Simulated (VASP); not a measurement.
Here is a VASP 6.6.1 calculation.

The input INCAR:

```
  PREC = Accurate
  ENCUT = 400
  EDIFF = 1E-6
  ISMEAR = 1
  SIGMA = 0.1
  LREAL = False
  LASPH = True
  NELM = 120
  ALGO = Normal
  ISIF = 2
  LWAVE = False
  LCHARG = False
  GGA = PE
  IVDW = 12
  NBANDS = 38
  GGA_COMPAT = False
  NELMDL = -8
```

File KPOINTS:

```
regular mesh
0
Gamma
  6 6 1
```

The input POSCAR:

```
Al
1.0
    5.7275649276      0.0000000000      0.0000000000
    0.0000000000      5.7275649276      0.0000000000
    0.0000000000      0.0000000000     22.5750000000
Al
16
Direct
    0.2500000000      0.2500000000      0.1107419700
    0.7500000000      0.2500000000      0.1107419700
    0.2500000000      0.7500000000      0.1107419700
    0.7500000000      0.7500000000      0.1107419700
    0.0000000000      0.0000000000      0.2004429700
    0.5000000000      0.0000000000      0.2004429700
    0.0000000000      0.5000000000      0.2004429700
    0.5000000000      0.5000000000      0.2004429700
    0.2500045400      0.2499690200      0.2870133300
    0.7497460500      0.2500496000      0.2869705400
    0.2500113200      0.7500469600      0.2870174500
    0.7498238100      0.7498737200      0.2870049600
   -0.0002749300      0.0004048300      0.3758614500
    0.5000865800     -0.0003435800      0.3759778300
   -0.0003427300      0.5002465500      0.3758777500
    0.4996619700      0.4995966200      0.3760085300
```

Potentials or basis: VASP PAW PBE potentials, release 64 (Al).

The run is started by

```bash
$ cat potpaw_PBE.64/Al/POTCAR > POTCAR
$ mpirun -np 1 vasp_std > vasp.out
```

Estimate the dispersion energy per atom.

-0.242 eV.

What does it give for the largest force?

0.044 eV/Å.

Estimate the band gap on the k mesh.

zero (bands 24 and 25 overlap by 1.01 eV).

Forces in eV/Å, atoms in the order of the input:
```
Al   0.000  0.000  0.025
Al   0.000  0.000  0.025
Al   0.000  0.000  0.025
Al   0.000  0.000  0.025
Al  -0.001  0.000 -0.040
Al   0.000 -0.001 -0.043
Al   0.001  0.000 -0.041
Al  -0.002  0.001 -0.044
Al  -0.002  0.001  0.001
Al   0.002 -0.002  0.003
Al  -0.001 -0.002  0.002
Al   0.000  0.003  0.001
Al   0.004 -0.004  0.018
Al  -0.004  0.002  0.014
Al   0.002  0.000  0.017
Al   0.001  0.003  0.012
```

Caveat: there is no dipole correction, which matters where the two faces differ.

The PBE+D3(BJ) single point behind this (16 atoms in its input) took 9.9 min (wall time) on one MPI rank of virtual AMD Turin. The host was shared with other jobs.
